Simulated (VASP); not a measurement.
# SiGe7 (P6_3mc) in VASP: single point with PBE

Aim: the single point of SiGe7 with PBE.

Everything below comes from runs of VASP 6.6.1. Logs are shortened: lines on timing, memory, paths and dates and some standing lists are left out, and cuts for length are marked.

### Step 1. The cell of the first run

Symmetry: P6_3mc, No. 186, hexagonal system. Conventional cell: a = 8.051 Å, b = 8.051 Å, c = 6.623 Å, α = 90.00°, β = 90.00°, γ = 120.00°. Within 3.2 Å of Si (site symmetry 3m) lie 4 Ge at 2.43 to 2.44 Å. Ge (site symmetry m) has 1 Si at 2.43 Å and 3 Ge at 2.48 to 2.50 Å within 3.2 Å. Within 3.2 Å of Ge (site symmetry 3m) lie 1 Si at 2.44 Å and 3 Ge at 2.48 Å. Ge (site symmetry m) has 4 Ge at 2.48 to 2.50 Å within 3.3 Å.

### Step 2. Single point, PBE

INCAR reads:

```
ALGO = Normal ; EDIFF = 1E-7
ENCUT = 520 ; GGA = PE
ISIF = 2 ; ISMEAR = 0
LASPH = True ; LCHARG = False
LREAL = Auto ; LWAVE = False
NBANDS = 116 ; NELM = 60
PREC = Accurate ; SIGMA = 0.2
```

KPOINTS reads:

```
k-points
0
Gamma
  3 3 3
```

POSCAR reads:

```
SiGe7
1.0
    8.0512643593      0.0000000000      0.0000000000
   -4.0256321796      6.9725994677      0.0000000000
    0.0000000000      0.0000000000      6.6230784823
Si Ge
2 14
Direct
    0.3333333333      0.6666666667      0.4994119292
    0.6666666667      0.3333333333     -0.0005880708
    0.6617172089      0.8308586044      0.3771934746
    0.1691413956      0.3382827911      0.3771934746
    0.1691413956      0.8308586044      0.3771934746
    0.6666666667      0.3333333333      0.3681662216
    0.8328122115      0.6656244231      0.5002804751
    0.8328122115      0.1671877885      0.5002804751
    0.3343755769      0.1671877885      0.5002804751
    0.3333333333      0.6666666667      0.8681662216
    0.6656244231      0.8328122115      0.0002804751
    0.1671877885      0.3343755769      0.0002804751
    0.1671877885      0.8328122115      0.0002804751
    0.8308586044      0.6617172089      0.8771934746
    0.8308586044      0.1691413956      0.8771934746
    0.3382827911      0.1691413956      0.8771934746
```

Potentials or basis: VASP PAW PBE potentials, release 64 (Si, Ge_d).

On the command line:

```bash
$ cat potpaw_PBE.64/Si/POTCAR potpaw_PBE.64/Ge_d/POTCAR > POTCAR
$ mpirun -np 1 vasp_std > vasp.out
```

OUTCAR:

```text
EDIFF = 1E-7
   ENCUT = 520
   GGA = PE
   ISIF = 2
   ISMEAR = 0
   LASPH = True
   LREAL = Auto
   NELM = 60
   PREC = Accurate

 ion  position               nearest neighbor table
   1  0.333  0.667  0.499-   5 2.43   4 2.43   3 2.43  10 2.44
   2  0.667  0.333  0.999-  15 2.43  14 2.43  16 2.43   6 2.44
   3  0.662  0.831  0.377-   1 2.43   7 2.48   8 2.48  11 2.50
   4  0.169  0.338  0.377-   1 2.43   9 2.48   8 2.48  12 2.50
   5  0.169  0.831  0.377-   1 2.43   9 2.48   7 2.48  13 2.50
   6  0.667  0.333  0.368-   2 2.44   8 2.48   7 2.48   9 2.48
[... 8 lines left out ...]
  15  0.831  0.169  0.877-   2 2.43  11 2.48  12 2.48   8 2.50
  16  0.338  0.169  0.877-   2 2.43  12 2.48  13 2.48   9 2.50

  LATTYP: Found a hexagonal cell.
 ALAT       =     8.0512643593
 C/A-ratio  =     0.8226134663

  Lattice vectors:

 A1 = (   8.0512643593,   0.0000000000,   0.0000000000)
 A2 = (  -4.0256321796,   6.9725994677,   0.0000000000)
 A3 = (   0.0000000000,   0.0000000000,   6.6230784823)

Analysis of symmetry for initial positions (statically):
=====================================================================
 Subroutine PRICEL returns:
 Original cell was already a primitive cell.

 Routine SETGRP: Setting up the symmetry group for a
 hexagonal supercell.

 Subroutine GETGRP returns: Found 12 space group operations
 (whereof  6 operations were pure point group operations)
 out of a pool of 24 trial point group operations.

The static configuration has the point symmetry C_3v.
 The point group associated with its full space group is C_6v.

Analysis of symmetry for dynamics (positions and initial velocities):
=====================================================================
 Subroutine PRICEL returns:
 Original cell was already a primitive cell.

 Routine SETGRP: Setting up the symmetry group for a
 hexagonal supercell.

 Subroutine GETGRP returns: Found 12 space group operations
 (whereof  6 operations were pure point group operations)
 out of a pool of 24 trial point group operations.

The dynamic configuration has the point symmetry C_3v.
 The point group associated with its full space group is C_6v.

 Subroutine INISYM returns: Found 12 space group operations
 (whereof  6 operations are pure point group operations),
 and found     1 'primitive' translations

----------------------------------------------------------------------------------------

                                     Primitive cell

  volume of cell :     371.8080

  direct lattice vectors                    reciprocal lattice vectors
     8.051264359  0.000000000  0.000000000     0.124204095  0.071709267  0.000000000
    -4.025632180  6.972599468  0.000000000     0.000000000  0.143418535  0.000000000
     0.000000000  0.000000000  6.623078482     0.000000000  0.000000000  0.150987189

  length of vectors
     8.051264359  8.051264359  6.623078482     0.143418535  0.143418535  0.150987189

  position of ions in fractional coordinates (direct lattice)
     0.333333333  0.666666667  0.499411929
     0.666666667  0.333333333  0.999411929
     0.661717209  0.830858604  0.377193475
     0.169141396  0.338282791  0.377193475
     0.169141396  0.830858604  0.377193475
     0.666666667  0.333333333  0.368166222
[... 8 lines left out ...]
     0.830858604  0.169141396  0.877193475
     0.338282791  0.169141396  0.877193475

  ion indices of the primitive-cell ions
   primitive index   ion index
                 1           1
                 2           2
                 3           3
                 4           4
                 5           5
                 6           6
[... 8 lines left out ...]
                15          15
                16          16

----------------------------------------------------------------------------------------

 KPOINTS: k-points

Automatic generation of k-mesh.
 Grid dimensions read from file:
 generate k-points for:    3    3    3

 Generating k-lattice:

  Cartesian coordinates                     Fractional coordinates (reciprocal lattice)
     0.041401365  0.023903089  0.000000000     0.333333333  0.000000000  0.000000000
     0.000000000  0.047806178  0.000000000     0.000000000  0.333333333  0.000000000
     0.000000000  0.000000000  0.050329063     0.000000000  0.000000000  0.333333333

  Length of vectors
     0.047806178  0.047806178  0.050329063

  Shift w.r.t. Gamma in fractional coordinates (k-lattice)
     0.000000000  0.000000000  0.000000000

 Subroutine IBZKPT returns following result:
 ===========================================

 Found      6 irreducible k-points:

 Following reciprocal coordinates:
            Coordinates               Weight
  0.000000  0.000000  0.000000      1.000000
  0.333333  0.000000  0.000000      6.000000
  0.333333  0.333333  0.000000      2.000000
  0.000000  0.000000  0.333333      2.000000
  0.333333  0.000000  0.333333     12.000000
  0.333333  0.333333  0.333333      4.000000
   k-points           NKPTS =      6   k-points in BZ     NKDIM =      6   number of bands    NBANDS=    116
   number of dos      NEDOS =    301   number of ions     NIONS =     16
   total plane-waves  NPLWV = 180000
   dimension x,y,z NGX =    60 NGY =   60 NGZ =   50
   dimension x,y,z NGXF=   120 NGYF=  120 NGZF=  100
   ions per type =               2  14
   NGX,Y,Z   is equivalent  to a cutoff of  12.39, 12.39, 12.55 a.u.
   NGXF,Y,Z  is equivalent  to a cutoff of  24.78, 24.78, 25.10 a.u.
 SYSTEM =  unknown system
   PREC   = accura    normal or accurate (medium, high low for compatibility)
   ISTART =      0    job   : 0-new  1-cont  2-samecut
   ICHARG =      2    charge: 1-file 2-atom 10-const
   ISPIN  =      1    spin polarized calculation?
   LNONCOLLINEAR =      F non collinear calculations
   LSORBIT =      F    spin-orbit coupling
   LASPH  =      T    aspherical Exc in radial PAW
   ENCUT  =  520.0 eV  38.22 Ry    6.18 a.u.  14.97 14.97 12.31*2*pi/ulx,y,z
   NELM   =     60;   NELMIN=  2; NELMDL= -5     # of ELM steps
   EDIFF  = 0.1E-06   stopping-criterion for ELM
   LREAL  =      T    real-space projection
   EDIFFG = 0.1E-05   stopping-criterion for IOM
   NSW    =      0    number of steps for IOM
   IBRION =     -1    ionic relax: 0-MD 1-quasi-New 2-CG
   NFREE  =      0    steps in history (QN), initial steepest desc. (CG)
   ISIF   =      2    stress and relaxation
   ISYM   =      2    0-nonsym 1-usesym 2-fastsym
   POTIM  = 0.5000    time-step for ionic-motion
   TEBEG  =    0.0;   TEEND  =   0.0 temperature during run
   PSTRESS=    0.0 pullay stress
   NELECT =     204.0000    total number of electrons
   NUPDOWN=      -1.0000    fix difference up-down
   EMIN   =  10.00;   EMAX   =-10.00  energy-range for DOS
   EFERMI =   0.00;   METHOD = LEGACY
   ISMEAR =     0;   SIGMA  =   0.20  broadening in eV -4-tet -1-fermi 0-gaus
   EFERMI_NEDOS =   21; number of points for ismear=-14 and -15
   IALGO  =     38    algorithm
   IMIX   =      4    mixing-type and parameters
     AMIX     =   0.40;   BMIX     =  1.00
     AMIX_MAG =   1.60;   BMIX_MAG =  1.00
  volume/ion in A,a.u.               =      23.24       156.82
  Fermi-wavevector in a.u.,A,eV,Ry     =   1.340228  2.532663 24.438932  1.796211
  Thomas-Fermi vector in A             =   2.468557
   LORBIT       =      0    0 simple, 1 ext, 2 COOP (PROOUT), +10 PAW based schemes
   GGA     = PE    functional components
   LHFCALC =     F    Hartree Fock is set to
   AEXX    =    0.0000 exact exchange contribution
   IVDW    =     0    specifies the selected vdW correction
   LEPSILON=     F    determine dielectric tensor
   LRPA    =     F    only Hartree local field effects (RPA)
 non-spin polarized calculation
 Gauss-broadening in eV      SIGMA  =   0.20
  energy-cutoff  :      520.00
  volume of cell :      371.81
 maximum number of plane-waves:     10039
 NGX is ok and might be reduce to    60

 number of electron     203.9999980 magnetization

 Free energy of the ion-electron system (eV)
  ---------------------------------------------------
  ext. energy  EPLUGINS =         0.00000000
  ---------------------------------------------------
  free energy    TOTEN  =       -73.52251649 eV

  energy without entropy =      -73.49807902  energy(sigma->0) =      -73.51029776

 E-fermi :   4.7905     XC(G=0):  -9.6725

 val. band max:        4.6886949096   @ k =   0.0000   0.0000   0.0000
 cond. band min:       4.8389849950   @ k =   0.0000   0.0000   0.0000
 fundamental gap:      0.1502900854
 Fermi energy:         4.7905075275

 k-point     1 :       0.0000    0.0000    0.0000
  band No.  band energies     occupation
      1     -20.0432      2.00000
      2     -20.0432      2.00000
      3     -20.0416      2.00000
      4     -20.0391      2.00000
      5     -20.0391      2.00000
      6     -20.0239      2.00000
[... 106 lines left out ...]
    113       7.4879      0.00000
    114       8.2928      0.00000

 k-point     2 :       0.3333    0.0000    0.0000
  band No.  band energies     occupation
      1     -20.0455      2.00000
      2     -20.0445      2.00000
      3     -20.0438      2.00000
      4     -20.0395      2.00000
      5     -20.0388      2.00000
      6     -20.0300      2.00000
[... 106 lines left out ...]
    113       7.8642      0.00000
    114       7.9157      0.00000

 k-point     3 :       0.3333    0.3333    0.0000
  band No.  band energies     occupation
      1     -20.0466      2.00000
      2     -20.0445      2.00000
      3     -20.0445      2.00000
      4     -20.0399      2.00000
      5     -20.0399      2.00000
      6     -20.0347      2.00000
[... 106 lines left out ...]
    113       8.1301      0.00000
    114       8.1301      0.00000

 k-point     4 :       0.0000    0.0000    0.3333
  band No.  band energies     occupation
      1     -20.0365      2.00000
      2     -20.0336      2.00000
      3     -20.0336      2.00000
      4     -20.0298      2.00000
      5     -20.0298      2.00000
      6     -20.0248      2.00000
[... 106 lines left out ...]
    113       7.3592      0.00000
    114       7.4928      0.00000

 k-point     5 :       0.3333    0.0000    0.3333
  band No.  band energies     occupation
      1     -20.0402      2.00000
      2     -20.0351      2.00000
      3     -20.0344      2.00000
      4     -20.0303      2.00000
      5     -20.0303      2.00000
      6     -20.0288      2.00000
[... 106 lines left out ...]
    113       7.7653      0.00000
    114       7.8753      0.00000

 k-point     6 :       0.3333    0.3333    0.3333
  band No.  band energies     occupation
      1     -20.0418      2.00000
      2     -20.0352      2.00000
      3     -20.0352      2.00000
      4     -20.0335      2.00000
      5     -20.0306      2.00000
      6     -20.0306      2.00000
[... 106 lines left out ...]
    113       8.0643      0.00000
    114       8.1763      0.00000
 [bands above 114 left out]

------------------------ aborting loop because EDIFF is reached ----------------------------------------

  FORCE on cell =-STRESS in cart. coord.  units (eV):
  Direction    XX          YY          ZZ          XY          YZ          ZX
  --------------------------------------------------------------------------------------
  -------------------------------------------------------------------------------------
  Total        0.7171351      0.7171351      0.5483657      0.0000000      0.0000000      0.0000000
  in kB        3.0902446      3.0902446      2.3629916      0.0000000      0.0000000      0.0000000
  external PRESSURE =       2.8478269 kB  Pullay stress =       0.0000000 kB

 VOLUME and BASIS-vectors are now :
 -----------------------------------------------------------------------------
  energy-cutoff  :      520.00
  volume of cell :      371.81
      direct lattice vectors                 reciprocal lattice vectors
     8.051264359  0.000000000  0.000000000     0.124204095  0.071709267  0.000000000
    -4.025632180  6.972599468  0.000000000     0.000000000  0.143418535  0.000000000
     0.000000000  0.000000000  6.623078482     0.000000000  0.000000000  0.150987189

 POSITION                                       TOTAL-FORCE (eV/Angst)
 -----------------------------------------------------------------------------------
     -0.00000      4.64840      3.30764        -0.000000     -0.000000      0.047606
      4.02563      2.32420      6.61918        -0.000000     -0.000000      0.047606
      1.98293      5.79324      2.49818        -0.004587     -0.002648     -0.021131
      0.00000      2.35871      2.49818         0.000000      0.005297     -0.021131
     -1.98293      5.79324      2.49818         0.004587     -0.002648     -0.021131
      4.02563      2.32420      2.43839        -0.000000     -0.000000     -0.042831
[... 8 lines left out ...]
      6.00856      1.17936      5.80972        -0.004587      0.002648     -0.021131
      2.04270      1.17936      5.80972         0.004587      0.002648     -0.021131
 -----------------------------------------------------------------------------------
    total drift:                                0.000000      0.000000      0.001413

  FREE ENERGIE OF THE ION-ELECTRON SYSTEM (eV)
  ---------------------------------------------------
  free  energy   TOTEN  =       -73.5225164945 eV

  energy  without entropy=      -73.4980790247  energy(sigma->0) =      -73.51029776
```

It took 4.5 min on 1 thread of AMD EPYC 9R45 (Zen 5), shared host; peak memory 0.46 GiB.

Results:

| Property | Result |
| --- | --- |
| Free energy | -73.5225 eV |
| Pressure | 0.3 GPa |
| Largest force | 0.048 eV/Å |
| Band gap on the k mesh | 0.02 eV |

Forces in eV/Å, atoms in the order of the input:
```
Si   0.000  0.000  0.048
Si   0.000  0.000  0.048
Ge  -0.005 -0.003 -0.021
Ge   0.000  0.005 -0.021
Ge   0.005 -0.003 -0.021
Ge   0.000  0.000 -0.043
Ge   0.000 -0.027  0.020
Ge  -0.024  0.014  0.020
Ge   0.024  0.014  0.020
Ge   0.000  0.000 -0.043
Ge  -0.024 -0.014  0.020
Ge   0.000  0.027  0.020
Ge   0.024 -0.014  0.020
Ge   0.000 -0.005 -0.021
Ge  -0.005  0.003 -0.021
Ge   0.005  0.003 -0.021
```

Levels at points of the mesh, in eV from the valence-band top:
```tsv
k point	band 98	band 99	band 100	band 101	band 102	band 103	band 104	band 105	band 106	band 107
(0.00, 0.00, 0.00)	-1.38	-1.38	-0.22	-0.15	0.00	0.02	0.02	0.39	0.39	0.69
```

The gap in the log of VASP goes by the Fermi energy; the results here count the filled bands.